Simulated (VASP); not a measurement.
# Mg32ZnO32 (a cell with a defect) in VASP: single point with PBEsol

Aim: the single point of Mg32ZnO32 (a cell with a defect) with PBEsol.

Program: VASP 6.6.1. These are calculated values, not measurements. Logs are shortened: lines on timing, memory, paths and dates and some standing lists are left out, and cuts for length are marked.

### 1 The cell of the first run

The cell holds a defect, 65 atoms: a = 8.429 Å, b = 8.429 Å, c = 8.429 Å, α = 90.00°, β = 90.00°, γ = 90.00°.

### 2 Single point, PBEsol

Contents of INCAR:

```
SYSTEM = Mg32ZnO32
PREC = Accurate
ENCUT = 520
EDIFF = 1E-6
ISMEAR = -1
SIGMA = 0.05
LREAL = Auto
LASPH = .True.
NELM = 60
ALGO = Normal
ISIF = 2
LWAVE = .False.
LCHARG = .False.
GGA = PS
NELECT = 266.0
ISYM = 0
NBANDS = 172
```

Contents of KPOINTS:

```
Automatic mesh
0
Gamma
  1 1 1
  0.25 0.25 0.25
```

Contents of POSCAR:

```
Mg32ZnO32
1.0
    8.4288080000      0.0000000000      0.0000000000
    0.0000000000      8.4288080000      0.0000000000
    0.0000000000      0.0000000000      8.4288080000
O Mg Zn
32 32 1
Direct
    0.2501010000      0.0004650000      0.0004270000
    0.2482030000      0.9950100000      0.5010470000
    0.2482140000      0.5010690000      0.9949780000
    0.2461460000      0.5033050000      0.5033570000
    0.7490860000      0.0001970000      0.0001570000
    0.7488010000      0.0005170000      0.4991580000
    0.7488150000      0.4991920000      0.0004670000
    0.7543330000      0.5011310000      0.5010990000
    0.0000490000      0.2505170000      0.0004300000
    0.9945750000      0.2486210000      0.5010460000
    0.9997790000      0.7495060000      0.0001560000
    0.0001130000      0.7492050000      0.4991610000
    0.5006540000      0.2486320000      0.9949590000
    0.5029330000      0.2465200000      0.5034450000
    0.4987740000      0.7492300000      0.0004710000
    0.5007110000      0.7547700000      0.5010990000
    0.0000500000      0.0004640000      0.2504820000
    0.9997730000      0.0001870000      0.7494720000
    0.9945540000      0.5010760000      0.2485960000
    0.0001140000      0.4991930000      0.7491720000
    0.5006530000      0.9949670000      0.2485960000
    0.4987760000      0.0005180000      0.7491780000
    0.5030940000      0.5035400000      0.2464050000
    0.5007160000      0.5011400000      0.7547610000
    0.2457360000      0.2461840000      0.2462370000
    0.2482110000      0.2486330000      0.7547210000
    0.2482210000      0.7547520000      0.2486070000
    0.2501100000      0.7492110000      0.7491790000
    0.7543360000      0.2486440000      0.2486070000
    0.7488060000      0.2505290000      0.7491830000
    0.7488190000      0.7492350000      0.2504970000
    0.7491200000      0.7495350000      0.7494950000
    0.9991190000      0.9995330000      0.9994950000
    0.9939680000      0.9943760000      0.5003620000
    0.9939560000      0.5003900000      0.9943340000
    0.9969560000      0.5008660000      0.5008420000
    0.4999670000      0.9943570000      0.9943170000
    0.5004490000      0.9973680000      0.5008510000
    0.5004660000      0.5008890000      0.9973240000
    0.5289710000      0.5294130000      0.5294000000
    0.2484060000      0.2488310000      0.9972620000
    0.2198980000      0.2203350000      0.5293760000
    0.2488920000      0.7553110000      0.9943510000
    0.2484830000      0.7523980000      0.5008330000
    0.7549090000      0.2493140000      0.9943340000
    0.7519850000      0.2489010000      0.5008400000
    0.7497440000      0.7501590000      0.9995350000
    0.7549250000      0.7553350000      0.5004090000
    0.2484120000      0.9972740000      0.2488120000
    0.2488890000      0.9943970000      0.7552560000
    0.2198200000      0.5294670000      0.2202460000
    0.2484890000      0.5008510000      0.7523810000
    0.7549050000      0.9943770000      0.2492830000
    0.7497430000      0.9995730000      0.7501170000
    0.7520150000      0.5008720000      0.2488630000
    0.7549230000      0.5004380000      0.7552980000
    0.9968530000      0.2488320000      0.2488140000
    0.9939880000      0.2493060000      0.7552580000
    0.9939710000      0.7553090000      0.2492790000
    0.9991590000      0.7501560000      0.7501220000
    0.5290900000      0.2201940000      0.2201840000
    0.5004330000      0.2489030000      0.7523960000
    0.5004510000      0.7524360000      0.2488660000
    0.5000220000      0.7553350000      0.7553020000
    0.3744620000      0.3747680000      0.3745590000
```

Potentials or basis: VASP PAW PBE potentials, release 64 (O, Mg, Zn).

On the command line:

```
> cat potpaw_PBE.64/O/POTCAR potpaw_PBE.64/Mg/POTCAR potpaw_PBE.64/Zn/POTCAR > POTCAR
> mpirun -np 1 vasp_std > vasp.out
```

OUTCAR:

```text
SYSTEM = Mg32ZnO32
   PREC = Accurate
   ENCUT = 520
   EDIFF = 1E-6
   ISMEAR = -1
   LREAL = Auto
   LASPH = .True.
   NELM = 60
   ISIF = 2
   GGA = PS
   NELECT = 266.0
   ISYM = 0

 ion  position               nearest neighbor table
   1  0.250  0.000  0.000-  43 2.07  50 2.07  41 2.09  49 2.09  37 2.11  33 2.12
   2  0.248  0.995  0.501-  42 1.93  44 2.04  49 2.13  38 2.13  50 2.14  34 2.14
   3  0.248  0.501  0.995-  51 1.93  52 2.04  41 2.13  39 2.13  43 2.14  35 2.14
   4  0.246  0.503  0.503-  65 1.88  52 2.10  44 2.10  36 2.10  40 2.40  42 2.41  51 2.41
   5  0.749  0.000  0.000-  45 2.10  37 2.10  53 2.10  33 2.11  47 2.11  54 2.11
   6  0.749  0.001  0.499-  34 2.07  48 2.07  38 2.09  46 2.09  53 2.11  54 2.12
   7  0.749  0.499  0.000-  35 2.07  56 2.07  39 2.09  55 2.09  45 2.11  47 2.12
   8  0.754  0.501  0.501-  40 1.93  36 2.05  46 2.13  55 2.13  56 2.14  48 2.14
   9  0.000  0.251  0.000-  45 2.07  58 2.07  41 2.09  57 2.09  35 2.11  33 2.12
  10  0.995  0.249  0.501-  42 1.93  46 2.04  57 2.13  36 2.13  58 2.14  34 2.14
  11  1.000  0.750  0.000-  43 2.10  35 2.10  59 2.10  33 2.11  60 2.11  47 2.11
  12  0.000  0.749  0.499-  34 2.07  48 2.07  36 2.09  44 2.09  59 2.11  60 2.12
  13  0.501  0.249  0.995-  61 1.93  62 2.04  41 2.13  39 2.13  45 2.14  37 2.14
  14  0.503  0.247  0.503-  65 1.88  62 2.10  46 2.10  38 2.10  40 2.40  42 2.41  61 2.41
  15  0.499  0.749  0.000-  37 2.07  64 2.07  39 2.09  63 2.09  43 2.11  47 2.12
  16  0.501  0.755  0.501-  40 1.93  38 2.04  44 2.13  63 2.13  64 2.14  48 2.14
  17  0.000  0.000  0.250-  53 2.07  59 2.07  49 2.09  57 2.09  34 2.11  33 2.12
[... 66 lines left out ...]
                            35 2.92  56 2.92  54 2.94  33 2.94  46 2.96  41 2.96  36 3.02  52 3.02
  59  0.994  0.755  0.249-  31 2.07  17 2.07  11 2.10  12 2.11  19 2.14  27 2.14  51 2.70  53 2.85
                            34 2.92  48 2.92  47 2.94  33 2.94  55 2.96  49 2.96  36 3.02  44 3.02
  60  0.999  0.750  0.750-  18 2.11  11 2.11  32 2.11  28 2.12  12 2.12  20 2.12  48 2.94  56 2.94
                            43 2.94  50 2.94  35 2.94  34 2.94  36 2.97  44 2.97  52 2.97  33 2.97
  61  0.529  0.220  0.220-  21 1.93  13 1.93  29 1.93  65 2.26  14 2.41  25 2.41  23 2.41  53 2.70
                            45 2.70  37 2.70  38 3.03  46 3.03  39 3.03  49 3.03  41 3.03  55 3.03
  62  0.500  0.249  0.752-  13 2.04  30 2.09  22 2.09  14 2.10  26 2.13  24 2.13  45 2.96  37 2.96
                            41 2.96  39 2.96  54 2.97  38 3.00  46 3.00  52 3.00  56 3.02  50 3.02
  63  0.500  0.752  0.249-  21 2.04  31 2.09  15 2.09  23 2.10  27 2.13  16 2.13  53 2.96  37 2.96
                            49 2.96  38 2.96  47 2.97  39 3.00  55 3.00  44 3.00  48 3.02  43 3.02
  64  0.500  0.755  0.755-  15 2.07  22 2.07  32 2.10  28 2.11  24 2.14  16 2.14  40 2.70  37 2.85
                            43 2.92  50 2.92  47 2.94  54 2.94  39 2.96  38 2.96  44 3.02  52 3.02
  65  0.374  0.375  0.375-  23 1.88  14 1.88  25 1.88   4 1.88  61 2.26  51 2.26  42 2.26  40 2.26

IMPORTANT INFORMATION: All symmetrisations will be switched off!
NOSYMM: (Re-)initialisation of all symmetry stuff for point group C_1.

----------------------------------------------------------------------------------------

                                     Primitive cell

  volume of cell :     598.8230

  direct lattice vectors                    reciprocal lattice vectors
     8.428808000  0.000000000  0.000000000     0.118640738  0.000000000  0.000000000
     0.000000000  8.428808000  0.000000000     0.000000000  0.118640738  0.000000000
     0.000000000  0.000000000  8.428808000     0.000000000  0.000000000  0.118640738

  length of vectors
     8.428808000  8.428808000  8.428808000     0.118640738  0.118640738  0.118640738

  position of ions in fractional coordinates (direct lattice)
     0.250101000  0.000465000  0.000427000
     0.248203000  0.995010000  0.501047000
     0.248214000  0.501069000  0.994978000
     0.246146000  0.503305000  0.503357000
     0.749086000  0.000197000  0.000157000
     0.748801000  0.000517000  0.499158000
[... 57 lines left out ...]
     0.500022000  0.755335000  0.755302000
     0.374462000  0.374768000  0.374559000

  ion indices of the primitive-cell ions
   primitive index   ion index
                 1           1
                 2           2
                 3           3
                 4           4
                 5           5
                 6           6
[... 57 lines left out ...]
                64          64
                65          65

----------------------------------------------------------------------------------------

 KPOINTS: Automatic mesh

Automatic generation of k-mesh.
 Grid dimensions read from file:
 generate k-points for:    1    1    1

 Generating k-lattice:

  Cartesian coordinates                     Fractional coordinates (reciprocal lattice)
     0.118640738  0.000000000  0.000000000     1.000000000  0.000000000  0.000000000
     0.000000000  0.118640738  0.000000000     0.000000000  1.000000000  0.000000000
     0.000000000  0.000000000  0.118640738     0.000000000  0.000000000  1.000000000

  Length of vectors
     0.118640738  0.118640738  0.118640738

  Shift w.r.t. Gamma in fractional coordinates (k-lattice)
     0.250000000  0.250000000  0.250000000

 Subroutine IBZKPT returns following result:
 ===========================================

 Found      4 irreducible k-points:

 Following reciprocal coordinates:
            Coordinates               Weight
  0.250000  0.250000  0.250000      2.000000
 -0.250000  0.250000  0.250000      2.000000
 -0.250000 -0.250000  0.250000      2.000000
  0.250000 -0.250000  0.250000      2.000000
   k-points           NKPTS =      4   k-points in BZ     NKDIM =      4   number of bands    NBANDS=    172
   number of dos      NEDOS =    301   number of ions     NIONS =     65
   total plane-waves  NPLWV = 262144
   dimension x,y,z NGX =    64 NGY =   64 NGZ =   64
   dimension x,y,z NGXF=   128 NGYF=  128 NGZF=  128
   ions per type =              32  32   1
   NGX,Y,Z   is equivalent  to a cutoff of  12.62, 12.62, 12.62 a.u.
   NGXF,Y,Z  is equivalent  to a cutoff of  25.25, 25.25, 25.25 a.u.
 SYSTEM =  Mg32ZnO32
   PREC   = accura    normal or accurate (medium, high low for compatibility)
   ISTART =      0    job   : 0-new  1-cont  2-samecut
   ICHARG =      2    charge: 1-file 2-atom 10-const
   ISPIN  =      1    spin polarized calculation?
   LNONCOLLINEAR =      F non collinear calculations
   LSORBIT =      F    spin-orbit coupling
   LASPH  =      T    aspherical Exc in radial PAW
   ENCUT  =  520.0 eV  38.22 Ry    6.18 a.u.  15.67 15.67 15.67*2*pi/ulx,y,z
   NELM   =     60;   NELMIN=  2; NELMDL= -5     # of ELM steps
   EDIFF  = 0.1E-05   stopping-criterion for ELM
   LREAL  =      T    real-space projection
   EDIFFG = 0.1E-04   stopping-criterion for IOM
   NSW    =      0    number of steps for IOM
   IBRION =     -1    ionic relax: 0-MD 1-quasi-New 2-CG
   NFREE  =      0    steps in history (QN), initial steepest desc. (CG)
   ISIF   =      2    stress and relaxation
   ISYM   =      0    0-nonsym 1-usesym 2-fastsym
   POTIM  = 0.5000    time-step for ionic-motion
   TEBEG  =    0.0;   TEEND  =   0.0 temperature during run
   PSTRESS=    0.0 pullay stress
   NELECT =     266.0000    total number of electrons
   NUPDOWN=      -1.0000    fix difference up-down
   EMIN   =  10.00;   EMAX   =-10.00  energy-range for DOS
   EFERMI =   0.00;   METHOD = LEGACY
   ISMEAR =    -1;   SIGMA  =   0.05  broadening in eV -4-tet -1-fermi 0-gaus
   EFERMI_NEDOS =   21; number of points for ismear=-14 and -15
   IALGO  =     38    algorithm
   IMIX   =      4    mixing-type and parameters
     AMIX     =   0.40;   BMIX     =  1.00
     AMIX_MAG =   1.60;   BMIX_MAG =  1.00
  volume/ion in A,a.u.               =       9.21        62.17
  Fermi-wavevector in a.u.,A,eV,Ry     =   1.249115  2.360486 21.229023  1.560289
  Thomas-Fermi vector in A             =   2.383171
   LORBIT       =      0    0 simple, 1 ext, 2 COOP (PROOUT), +10 PAW based schemes
   GGA     = PS    functional components
   LHFCALC =     F    Hartree Fock is set to
   AEXX    =    0.0000 exact exchange contribution
   IVDW    =     0    specifies the selected vdW correction
   LEPSILON=     F    determine dielectric tensor
   LRPA    =     F    only Hartree local field effects (RPA)
 non-spin polarized calculation
  energy-cutoff  :      520.00
  volume of cell :      598.82
 maximum number of plane-waves:     16125
 NGX is ok and might be reduce to    64

 number of electron     265.9999980 magnetization

 Free energy of the ion-electron system (eV)
  ---------------------------------------------------
  ext. energy  EPLUGINS =         0.00000000
  ---------------------------------------------------
  free energy    TOTEN  =      -406.55827529 eV

  energy without entropy =     -406.55827529  energy(sigma->0) =     -406.55827529

 E-fermi :   4.3871     XC(G=0): -11.3740

 val. band max:        3.0834142379   @ k =  -0.2500   0.2500   0.2500
 cond. band min:       8.0053910392   @ k =  -0.2500   0.2500   0.2500
 fundamental gap:      4.9219768013
 Fermi energy:         4.3871095903

 k-point     1 :       0.2500    0.2500    0.2500
  band No.  band energies     occupation
      1     -14.3047      2.00000
      2     -13.8306      2.00000
      3     -13.7853      2.00000
      4     -13.7841      2.00000
      5     -13.5288      2.00000
      6     -13.3765      2.00000
[... 581 lines left out ...]
    144      11.4295      0.00000
    145      11.6078      0.00000
 [bands above 145 left out]

------------------------ aborting loop because EDIFF is reached ----------------------------------------

  FORCE on cell =-STRESS in cart. coord.  units (eV):
  Direction    XX          YY          ZZ          XY          YZ          ZX
  --------------------------------------------------------------------------------------
  -------------------------------------------------------------------------------------
  Total        5.1003480      5.1166887      5.1193775     -0.0265912     -0.0045536     -0.0135734
  in kB       13.6462054     13.6899258     13.6971197     -0.0711459     -0.0121833     -0.0363161
  external PRESSURE =      13.6777503 kB  Pullay stress =       0.0000000 kB

 VOLUME and BASIS-vectors are now :
 -----------------------------------------------------------------------------
  energy-cutoff  :      520.00
  volume of cell :      598.82
      direct lattice vectors                 reciprocal lattice vectors
     8.428808000  0.000000000  0.000000000     0.118640738  0.000000000  0.000000000
     0.000000000  8.428808000  0.000000000     0.000000000  0.118640738  0.000000000
     0.000000000  0.000000000  8.428808000     0.000000000  0.000000000  0.118640738

 POSITION                                       TOTAL-FORCE (eV/Angst)
 -----------------------------------------------------------------------------------
      2.10805      0.00392      0.00360         0.001403      0.008302      0.009329
      2.09206      8.38675      4.22323         0.007677     -0.010221     -0.004466
      2.09215      4.22341      8.38648         0.006673     -0.004592     -0.008885
      2.07472      4.24226      4.24270        -0.064661      0.057989      0.052106
      6.31390      0.00166      0.00132        -0.006374      0.002830      0.001839
      6.31150      0.00436      4.20731        -0.009653      0.007026     -0.004415
[... 57 lines left out ...]
      4.21459      6.36657      6.36630        -0.001047     -0.003670     -0.003989
      3.15627      3.15885      3.15709        -0.002189      0.000621      0.001634
 -----------------------------------------------------------------------------------
    total drift:                               -0.038625     -0.006180     -0.011213

  FREE ENERGIE OF THE ION-ELECTRON SYSTEM (eV)
  ---------------------------------------------------
  free  energy   TOTEN  =      -406.5582752869 eV

  energy  without entropy=     -406.5582752868  energy(sigma->0) =     -406.55827529
```

It took 16 min on 1 thread of Intel Xeon Platinum 8375C at 2.90GHz (Ice Lake), shared host; peak memory 0.72 GiB.

Results:

| Property | Result |
| --- | --- |
| Free energy | -406.5583 eV |
| Largest force | 0.101 eV/Å |

Forces on the atoms (eV/Å):
```
O    0.001  0.008  0.009
O    0.008 -0.010 -0.004
O    0.007 -0.005 -0.009
O   -0.065  0.058  0.052
O   -0.006  0.003  0.002
O   -0.010  0.007 -0.004
O   -0.009 -0.004  0.007
O    0.011 -0.006 -0.006
O    0.006  0.004  0.009
O   -0.008  0.008 -0.004
O    0.000 -0.004  0.002
O    0.006 -0.009 -0.005
O   -0.003  0.007 -0.009
O    0.057 -0.065  0.050
O   -0.005 -0.008  0.007
O   -0.007  0.011 -0.005
O    0.006  0.008  0.004
O   -0.001  0.001 -0.005
O   -0.006 -0.004  0.008
O    0.006 -0.005 -0.009
O   -0.003 -0.008  0.007
O   -0.005  0.007 -0.008
O    0.048  0.047 -0.061
O   -0.007 -0.006  0.009
O   -0.042 -0.042 -0.047
O    0.005  0.005  0.007
O    0.004  0.006  0.005
O    0.002 -0.009 -0.009
O    0.006  0.003  0.004
O   -0.009  0.003 -0.007
O   -0.009 -0.007  0.003
O   -0.004 -0.002 -0.002
Mg   0.002  0.002  0.002
Mg   0.005  0.005  0.000
Mg   0.004  0.000  0.003
Mg  -0.010 -0.001  0.000
Mg   0.000  0.004  0.004
Mg   0.001 -0.010  0.000
Mg   0.001  0.000 -0.009
Mg   0.017  0.016  0.018
Mg   0.001 -0.001 -0.009
Mg  -0.019 -0.019  0.024
Mg   0.001 -0.001  0.001
Mg   0.001  0.011  0.001
Mg   0.001  0.001  0.001
Mg   0.011  0.001  0.001
Mg   0.000 -0.001  0.001
Mg  -0.003 -0.005 -0.002
Mg   0.000 -0.009  0.000
Mg   0.000  0.002 -0.001
Mg  -0.022  0.025 -0.020
Mg   0.001  0.000  0.011
Mg   0.001  0.001  0.001
Mg   0.001  0.001  0.000
Mg   0.010  0.002  0.001
Mg  -0.002 -0.002 -0.004
Mg  -0.008 -0.001  0.000
Mg   0.002  0.000  0.000
Mg   0.001  0.000  0.001
Mg   0.001 -0.001  0.000
Mg   0.026 -0.022 -0.020
Mg   0.002  0.001  0.010
Mg   0.003  0.009  0.001
Mg  -0.001 -0.004 -0.004
Zn  -0.002  0.001  0.002
```

Levels at points of the mesh, in eV from the Fermi level:
| k point | band 130 | band 131 | band 132 | band 133 | band 134 | band 135 | band 136 | band 137 |
| --- | --- | --- | --- | --- | --- | --- | --- | --- |
| (0.25, 0.25, 0.25) | -1.59 | -1.59 | -1.30 | -1.30 | 3.62 | 4.96 | 5.71 | 5.71 |

Caveat: the cell carries a net charge on a neutralising background, which shifts energy and pressure; the cell is charged against a uniform background, so pressure and absolute levels hang on convention; the PAW data sets were made with another functional, which shifts forces and pressure a little.
